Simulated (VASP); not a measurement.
# Ba (P6_3/mmc) in VASP: further runs, part 2 of 2

VASP 6.6.1. The steps go on from the part before.

## 3. Single point, LDA

File INCAR:

```
SYSTEM = Ba
PREC = Accurate
ENCUT = 520
EDIFF = 1E-7
ISMEAR = -1
SIGMA = 0.05
LREAL = .False.
LASPH = .True.
NELM = 80
ALGO = Normal
ISIF = 2
LWAVE = .False.
LCHARG = .False.
GGA = CA
NBANDS = 17
```

File KPOINTS:

```
Automatic mesh
0
Gamma
  13 13 7
  0 0 0
```

File POSCAR:

```
Ba
1.0
    3.4880715427      0.0000000000      0.0000000000
   -1.7440357714      3.0207585662      0.0000000000
    0.0000000000      0.0000000000      5.1565535111
Ba
2
Direct
    0.3333333333      0.6666666667      0.2500000000
    0.6666666667      0.3333333333      0.7500000000
```

Potentials or basis: VASP PAW LDA potentials, release 64 (Ba_sv).

Launch:

```
> cat potpaw_LDA.64/Ba_sv/POTCAR > POTCAR
> mpirun -np 1 vasp_std > vasp.out
```

OUTCAR:

```text
SYSTEM = Ba
   PREC = Accurate
   ENCUT = 520
   EDIFF = 1E-7
   ISMEAR = -1
   LREAL = .False.
   LASPH = .True.
   NELM = 80
   ISIF = 2
   GGA = CA

 ion  position               nearest neighbor table
   1  0.333  0.667  0.250-   2 3.27   2 3.27   2 3.27   2 3.27   2 3.27   2 3.27
   2  0.667  0.333  0.750-   1 3.27   1 3.27   1 3.27   1 3.27   1 3.27   1 3.27

  LATTYP: Found a hexagonal cell.
 ALAT       =     3.4880715427
 C/A-ratio  =     1.4783393769

  Lattice vectors:

 A1 = (   3.4880715427,   0.0000000000,   0.0000000000)
 A2 = (  -1.7440357714,   3.0207585662,   0.0000000000)
 A3 = (   0.0000000000,   0.0000000000,   5.1565535111)

Analysis of symmetry for initial positions (statically):
=====================================================================
 Subroutine PRICEL returns:
 Original cell was already a primitive cell.

 Routine SETGRP: Setting up the symmetry group for a
 hexagonal supercell.

 Subroutine GETGRP returns: Found 24 space group operations
 (whereof 12 operations were pure point group operations)
 out of a pool of 24 trial point group operations.

The static configuration has the point symmetry D_3d.
 The point group associated with its full space group is D_6h.

Analysis of symmetry for dynamics (positions and initial velocities):
=====================================================================
 Subroutine PRICEL returns:
 Original cell was already a primitive cell.

 Routine SETGRP: Setting up the symmetry group for a
 hexagonal supercell.

 Subroutine GETGRP returns: Found 24 space group operations
 (whereof 12 operations were pure point group operations)
 out of a pool of 24 trial point group operations.

[... 107 lines left out ...]
   ISIF   =      2    stress and relaxation
   ISYM   =      2    0-nonsym 1-usesym 2-fastsym
   POTIM  = 0.5000    time-step for ionic-motion
   TEBEG  =    0.0;   TEEND  =   0.0 temperature during run
   PSTRESS=    0.0 pullay stress
   NELECT =      20.0000    total number of electrons
   NUPDOWN=      -1.0000    fix difference up-down
   EMIN   =  10.00;   EMAX   =-10.00  energy-range for DOS
   EFERMI =   0.00;   METHOD = LEGACY
   ISMEAR =    -1;   SIGMA  =   0.05  broadening in eV -4-tet -1-fermi 0-gaus
   EFERMI_NEDOS =   21; number of points for ismear=-14 and -15
   IALGO  =     38    algorithm
   IMIX   =      4    mixing-type and parameters
     AMIX     =   0.40;   BMIX     =  1.00
     AMIX_MAG =   1.60;   BMIX_MAG =  1.00
  volume/ion in A,a.u.               =      27.17       183.33
  Fermi-wavevector in a.u.,A,eV,Ry     =   1.173270  2.217158 18.729260  1.376562
  Thomas-Fermi vector in A             =   2.309685
   LORBIT       =      0    0 simple, 1 ext, 2 COOP (PROOUT), +10 PAW based schemes
   GGA     = CA    functional components
   LHFCALC =     F    Hartree Fock is set to
   AEXX    =    0.0000 exact exchange contribution
   IVDW    =     0    specifies the selected vdW correction
   LEPSILON=     F    determine dielectric tensor
   LRPA    =     F    only Hartree local field effects (RPA)
 non-spin polarized calculation
  energy-cutoff  :      520.00
  volume of cell :       54.33
 maximum number of plane-waves:      1507
 NGX is ok and might be reduce to    28

 number of electron      20.0000000 magnetization

 Free energy of the ion-electron system (eV)
  ---------------------------------------------------
  ext. energy  EPLUGINS =         0.00000000
  ---------------------------------------------------
  free energy    TOTEN  =        -2.72426876 eV

  energy without entropy =       -2.71148081  energy(sigma->0) =       -2.71787479

 E-fermi :   5.8037     XC(G=0): -10.8742

 val. band max:        5.8025959702   @ k =   0.2308   0.0000   0.0000
 cond. band min:       5.8055724351   @ k =   0.3846   0.0000   0.4286
 fundamental gap:      0.0029764648
 Fermi energy:         5.8036811353

 k-point     1 :       0.0000    0.0000    0.0000
  band No.  band energies     occupation
      1     -23.3983      2.00000
      2     -22.1184      2.00000
      3     -10.4676      2.00000
      4      -7.0060      2.00000
      5      -7.0060      2.00000
      6      -6.1806      2.00000
[... 457 lines left out ...]
      4      -7.6559      2.00000
      5      -7.2095      2.00000
      6      -7.0438      2.00000
[... 9 lines left out ...]
     16       9.6814      0.00000
     17      10.0004      0.00000

 [... further k-points ...]
[... 5 lines left out ...]
  --------------------------------------------------------------------------------------
  -------------------------------------------------------------------------------------
  Total        6.4639902      6.4639902      6.8451017     -0.0000000      0.0000000     -0.0000000
  in kB      190.6120466    190.6120466    201.8503734     -0.0000000      0.0000000     -0.0000000
  external PRESSURE =     194.3581555 kB  Pullay stress =       0.0000000 kB

 VOLUME and BASIS-vectors are now :
 -----------------------------------------------------------------------------
  energy-cutoff  :      520.00
  volume of cell :       54.33
      direct lattice vectors                 reciprocal lattice vectors
     3.488071543  0.000000000  0.000000000     0.286691367  0.165521338  0.000000000
    -1.744035771  3.020758566  0.000000000     0.000000000  0.331042676  0.000000000
     0.000000000  0.000000000  5.156553511     0.000000000  0.000000000  0.193927979

 POSITION                                       TOTAL-FORCE (eV/Angst)
 -----------------------------------------------------------------------------------
     -0.00000      2.01384      1.28914         0.000000     -0.000000      0.000000
      1.74404      1.00692      3.86742        -0.000000      0.000000      0.000000
 -----------------------------------------------------------------------------------
    total drift:                               -0.000000      0.000000     -0.000000

  FREE ENERGIE OF THE ION-ELECTRON SYSTEM (eV)
  ---------------------------------------------------
  free  energy   TOTEN  =        -2.7242687626 eV

  energy  without entropy=       -2.7114808097  energy(sigma->0) =       -2.71787479
```

OSZICAR:

```text
N       E                     dE             d eps       ncg     rms          rms(c)
DAV:   1     0.121808224541E+03    0.12181E+03   -0.96996E+03  2856   0.107E+03
DAV:   2     0.250232460631E+01   -0.11931E+03   -0.11576E+03  4214   0.214E+02
DAV:   3    -0.300411384692E+01   -0.55064E+01   -0.54344E+01  3633   0.443E+01
DAV:   4    -0.317809190919E+01   -0.17398E+00   -0.17387E+00  3912   0.527E+00
DAV:   5    -0.317889526607E+01   -0.80336E-03   -0.80324E-03  3771   0.434E-01    0.125E+01
DAV:   6    -0.284552376812E+01    0.33337E+00   -0.27406E-01  4020   0.340E+00    0.654E+00
DAV:   7    -0.272528637092E+01    0.12024E+00   -0.30793E-01  4582   0.337E+00    0.407E-01
DAV:   8    -0.272430278663E+01    0.98358E-03   -0.52138E-03  3523   0.476E-01    0.238E-01
DAV:   9    -0.272429377167E+01    0.90150E-05   -0.45583E-04  3856   0.111E-01    0.457E-02
DAV:  10    -0.272426870306E+01    0.25069E-04   -0.51094E-05  3827   0.401E-02    0.130E-02
DAV:  11    -0.272426876256E+01   -0.59494E-07   -0.66029E-07  3470   0.552E-03
   1 F= -.27242688E+01 E0= -.27178748E+01  d E =-.127880E-01
```

Wall time 42 s (1 thread of Intel Xeon 8481C, shared host); peak memory 0.2 GiB.

What came out:

| Quantity | Value |
| --- | --- |
| Free energy | -2.7243 eV |
| Pressure | 19.4 GPa |
| Band gap on the k mesh | zero (bands 10 and 11 overlap by 1.05 eV) |

Levels at points of the mesh, in eV from the Fermi level:
```csv
k point,band 7,band 8,band 9,band 10,band 11,band 12,band 13,band 14
"(0.00, 0.00, 0.00)",-11.98,-11.48,-2.21,-1.69,1.74,1.74,3.19,3.23
```

Caveat: the cell stands under pressure; spin-orbit coupling is left out, which moves the levels of the heavy elements.
